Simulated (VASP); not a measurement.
Wanted: the native input for a VASP 6.6.1 run.

```yaml
Task: single point
Functional: PBE
Potentials_or_basis: VASP PAW PBE potentials, release 64 (Bi_d)
Cutoff: 520 eV
k_mesh: 9 × 9 × 9
Occupations: fermi-dirac, width 0.1 eV
Spin: no spin polarisation
Dipole_correction: no
Further_INCAR_settings: ALGO = Normal; EDIFF = 1e-07; NBANDS = 22
```

The structure of Bi lies in POSCAR:

```
Bi
1.0
    2.2924582305      1.3235513765      4.0467531177
   -2.2924582305      1.3235513765      4.0467531177
    0.0000000000     -2.6471027530      4.0467531177
Bi
2
Direct
    0.2337113826      0.2337113826      0.2337113826
    0.7662886174      0.7662886174      0.7662886174
```

The input as run:

INCAR

```
SYSTEM = Bi
PREC = Accurate
ENCUT = 520
EDIFF = 1E-7
ISMEAR = -1
SIGMA = 0.1
LREAL = .False.
LASPH = .True.
NELM = 60
ALGO = Normal
ISIF = 2
LWAVE = .False.
LCHARG = .False.
GGA = PE
NBANDS = 22
```

KPOINTS

```
Automatic mesh
0
Gamma
  9 9 9
  0 0 0
```

Potentials or basis: VASP PAW PBE potentials, release 64 (Bi_d).

Run with:

```bash
$ cat potpaw_PBE.64/Bi_d/POTCAR > POTCAR
$ mpirun -np 1 vasp_std > vasp.out
```

Results of the run:

The pressure is -0.1 GPa. The largest force is 0.008 eV/Å.

Wall time 44 s on 1 thread of Intel(R) Xeon(R) 6975P-C (Granite Rapids), with other jobs on the host, peak memory 0.26 GiB.
